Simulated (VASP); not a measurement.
# Si in VASP: a series of runs

The runs below take Si through single point, with PBE+D3(BJ).

All numbers are computed with VASP 6.6.1; they aren't measurements. Logs are shortened: lines on timing, memory, paths and dates and some standing lists are left out, and cuts for length are marked.

**1. The cell of the first run**

The cell holds a slab with vacuum, 2 atoms: a = 3.978 Å, b = 3.978 Å, c = 28.000 Å, α = 90.00°, β = 90.00°, γ = 120.00°.

**2. Single point, PBE+D3(BJ)**

The input, INCAR:

```
  PREC = Accurate
  ENCUT = 400
  EDIFF = 1E-6
  ISMEAR = 0
  SIGMA = 0.1
  LREAL = F
  LASPH = T
  NELM = 120
  ALGO = Normal
  ISIF = 2
  LWAVE = F
  LCHARG = F
  LDIPOL = T
  IDIPOL = 3
  DIPOL = 0.5 0.5 0.500
  GGA = PE
  IVDW = 12
  NBANDS = 11
  GGA_COMPAT = F
  NELMDL = -8
```

The input, KPOINTS:

```
regular mesh
0
Gamma
  15 15 1
```

The input, POSCAR:

```
Si
1.0
    3.9780000000      0.0000000000      0.0000000000
   -1.9890000000      3.4450490563      0.0000000000
    0.0000000000      0.0000000000     28.0000000000
Si
2
Direct
    0.3333333333      0.6666666667      0.5051071429
    0.6666666667      0.3333333333      0.4948928571
```

Potentials or basis: VASP PAW PBE potentials, release 64 (Si).

Run with:

```
cat potpaw_PBE.64/Si/POTCAR > POTCAR
mpirun -np 1 vasp_std > vasp.out
```

OUTCAR:

```text
PREC = Accurate
   ENCUT = 400
   EDIFF = 1E-6
   ISMEAR = 0
   LREAL = F
   LASPH = T
   NELM = 120
   ISIF = 2
   GGA = PE
   IVDW = 12
   NELMDL = -8
 IVDW          = 12

 ion  position               nearest neighbor table
   1  0.333  0.667  0.505-   2 2.31   2 2.31   2 2.31
   2  0.667  0.333  0.495-   1 2.31   1 2.31   1 2.31

  LATTYP: Found a hexagonal cell.
 ALAT       =     3.9780000000
 C/A-ratio  =     7.0387129211

  Lattice vectors:

 A1 = (   3.9780000000,   0.0000000000,   0.0000000000)
 A2 = (  -1.9890000000,   3.4450490563,   0.0000000000)
 A3 = (   0.0000000000,   0.0000000000,  28.0000000000)

Analysis of symmetry for initial positions (statically):
=====================================================================
 Subroutine PRICEL returns:
 Original cell was already a primitive cell.

 Routine SETGRP: Setting up the symmetry group for a
 hexagonal supercell.

 Subroutine GETGRP returns: Found 12 space group operations
 (whereof 12 operations were pure point group operations)
 out of a pool of 24 trial point group operations.

The static configuration has the point symmetry D_3d.

Analysis of symmetry for dynamics (positions and initial velocities):
=====================================================================
 Subroutine PRICEL returns:
 Original cell was already a primitive cell.

 Routine SETGRP: Setting up the symmetry group for a
 hexagonal supercell.

 Subroutine GETGRP returns: Found 12 space group operations
 (whereof 12 operations were pure point group operations)
 out of a pool of 24 trial point group operations.

The dynamic configuration has the point symmetry D_3d.

 Subroutine INISYM returns: Found 12 space group operations
 (whereof 12 operations are pure point group operations),
 and found     1 'primitive' translations

----------------------------------------------------------------------------------------

                                     Primitive cell

  volume of cell :     383.7233

  direct lattice vectors                    reciprocal lattice vectors
     3.978000000  0.000000000  0.000000000     0.251382604  0.145135814  0.000000000
    -1.989000000  3.445049056  0.000000000     0.000000000  0.290271629  0.000000000
     0.000000000  0.000000000 28.000000000     0.000000000  0.000000000  0.035714286

  length of vectors
     3.978000000  3.978000000 28.000000000     0.290271629  0.290271629  0.035714286

  position of ions in fractional coordinates (direct lattice)
     0.333333333  0.666666667  0.505107143
     0.666666667  0.333333333  0.494892857
[... 94 lines left out ...]
   IALGO  =     38    algorithm
   IMIX   =      4    mixing-type and parameters
     AMIX     =   0.40;   BMIX     =  1.00
     AMIX_MAG =   1.60;   BMIX_MAG =  1.00
  volume/ion in A,a.u.               =     191.86      1294.75
  Fermi-wavevector in a.u.,A,eV,Ry     =   0.450573  0.851460  2.762204  0.203016
  Thomas-Fermi vector in A             =   1.431320
   LORBIT       =      0    0 simple, 1 ext, 2 COOP (PROOUT), +10 PAW based schemes
   GGA     = PE    functional components
   LHFCALC =     F    Hartree Fock is set to
   AEXX    =    0.0000 exact exchange contribution
   IVDW    =    12    specifies the selected vdW correction
   LEPSILON=     F    determine dielectric tensor
   LRPA    =     F    only Hartree local field effects (RPA)
 non-spin polarized calculation
 Gauss-broadening in eV      SIGMA  =   0.10
  energy-cutoff  :      400.00
  volume of cell :      383.72
 maximum number of plane-waves:      7063
 NGX is ok and might be reduce to    28

 dipolmoment           0.000000      0.000000     -0.000000 electrons x Angstroem

 number of electron       8.0000001 magnetization

 dipolmoment           0.000000      0.000000      0.000000 electrons x Angstroem

 Free energy of the ion-electron system (eV)
  ---------------------------------------------------
  ext. energy  EPLUGINS =         0.00000000
  ---------------------------------------------------
  free energy    TOTEN  =        -9.50942289 eV

  energy without entropy =       -9.50841989  energy(sigma->0) =       -9.50892139

 E-fermi :  -3.4822     XC(G=0):  -1.5229

 val. band max:       -3.4821616193   @ k =   0.3333   0.3333   0.0000
 cond. band min:      -3.4821616162   @ k =   0.3333   0.3333   0.0000
 fundamental gap:      0.0000000030
 Fermi energy:        -3.4821616188

 k-point     1 :       0.0000    0.0000    0.0000
  band No.  band energies     occupation
      1     -14.4739      2.00000
      2      -6.4296      2.00000
      3      -5.1306      2.00000
      4      -5.1306      2.00000
      5      -2.5892      0.00000
      6      -0.8601      0.00000
      7      -0.8601      0.00000
      8      -0.5447      0.00000
      9       0.8892      0.00000
     10       1.1408      0.00000
     11       1.5753      0.00000
[... 309 lines left out ...]
 k-point    24 :       0.4000    0.2000    0.0000
  band No.  band energies     occupation
      1     -12.0695      2.00000
      2     -10.9071      2.00000
      3      -7.5606      2.00000
      4      -4.0750      2.00000
      5      -2.9626      0.00000
      6      -0.5942      0.00000
      7       1.1144      0.00000
      8       2.5365      0.00000
      9       2.8069      0.00000
     10       3.7341      0.00000
     11       4.0054      0.00000

 [... further k-points ...]

------------------------ aborting loop because EDIFF is reached ----------------------------------------

 vacuum level on the upper side and lower side of the slab       (xc-potential included)        -0.009        -0.009

 Edisp (eV)   -0.35571

 E8    (eV) :    -0.1579

  FORCE on cell =-STRESS in cart. coord.  units (eV):
  Direction    XX          YY          ZZ          XY          YZ          ZX
  --------------------------------------------------------------------------------------
  -------------------------------------------------------------------------------------
  Total      -2.33355    -2.33355     0.01210     0.00000     0.00000     0.00000
  in kB      -9.74337    -9.74337     0.05050     0.00000     0.00000     0.00000
  external pressure =       -6.48 kB  Pullay stress =        0.00 kB

 VOLUME and BASIS-vectors are now :
 -----------------------------------------------------------------------------
  energy-cutoff  :      400.00
  volume of cell :      383.72
      direct lattice vectors                 reciprocal lattice vectors
     3.978000000  0.000000000  0.000000000     0.251382604  0.145135814  0.000000000
    -1.989000000  3.445049056  0.000000000     0.000000000  0.290271629  0.000000000
     0.000000000  0.000000000 28.000000000     0.000000000  0.000000000  0.035714286

 POSITION                                       TOTAL-FORCE (eV/Angst)
 -----------------------------------------------------------------------------------
     -0.00000      2.29670     14.14300        -0.000000      0.000000      0.055115
      1.98900      1.14835     13.85700         0.000000     -0.000000     -0.055115
 -----------------------------------------------------------------------------------
    total drift:                                0.000000     -0.000000     -0.000000

  FREE ENERGIE OF THE ION-ELECTRON SYSTEM (eV)
  ---------------------------------------------------
  free  energy   TOTEN  =        -9.8651355524 eV

  energy  without entropy=       -9.8641325485  energy(sigma->0) =       -9.86463405

 vacuum level on the upper side and lower side of the slab         1.133         1.133
```

OSZICAR:

```text
N       E                     dE             d eps       ncg     rms          rms(c)
DAV:   1     0.340313676214E+02    0.34031E+02   -0.18601E+03   602   0.349E+02
DAV:   2    -0.675694854770E+01   -0.40788E+02   -0.37699E+02   899   0.680E+01
DAV:   3    -0.967391555355E+01   -0.29170E+01   -0.29089E+01   828   0.217E+01
[... 16 lines left out ...]
DAV:  20    -0.950939266602E+01   -0.25645E-04   -0.13336E-06   701   0.327E-03    0.720E-04
DAV:  21    -0.950941185684E+01   -0.19191E-04   -0.81500E-07   726   0.236E-03    0.429E-04
DAV:  22    -0.950941808841E+01   -0.62316E-05   -0.12187E-07   843   0.117E-03    0.180E-03
DAV:  23    -0.950942215952E+01   -0.40711E-05   -0.11515E-07   681   0.110E-03    0.466E-04
DAV:  24    -0.950942289436E+01   -0.73484E-06   -0.36938E-09   845   0.252E-04
   1 F= -.98651356E+01 E0= -.98646341E+01  d E =-.100300E-02
```

stdout:

```text
POSCAR found type information on POSCAR Si
 POSCAR found :  1 types and       2 ions
 scaLAPACK will be used
 LDA part: xc-table for (Slater+PW92), standard interpolation
 POSCAR, INCAR and KPOINTS ok, starting setup
 FFT: planning ... GRIDC
 FFT: planning ... GRID_SOFT
 FFT: planning ... GRID
 WAVECAR not read
 entering main loop
```

It used 160 s of CPU time on 1 thread of Intel Xeon 8481C, with other jobs on the host.

What came out:

```
Free energy                : -9.8651 eV
Largest force              : 0.055 eV/Å
Band gap on the k mesh     : zero (filled and empty bands touch)
Dispersion energy per atom : -0.178 eV
```

Forces in eV/Å, atoms in the order of the input:
```
Si   0.000  0.000  0.055
Si   0.000  0.000 -0.055
```

(Part 1 of 2 ends here.)

The gap in the log of VASP goes by the Fermi energy; the results here count the filled bands.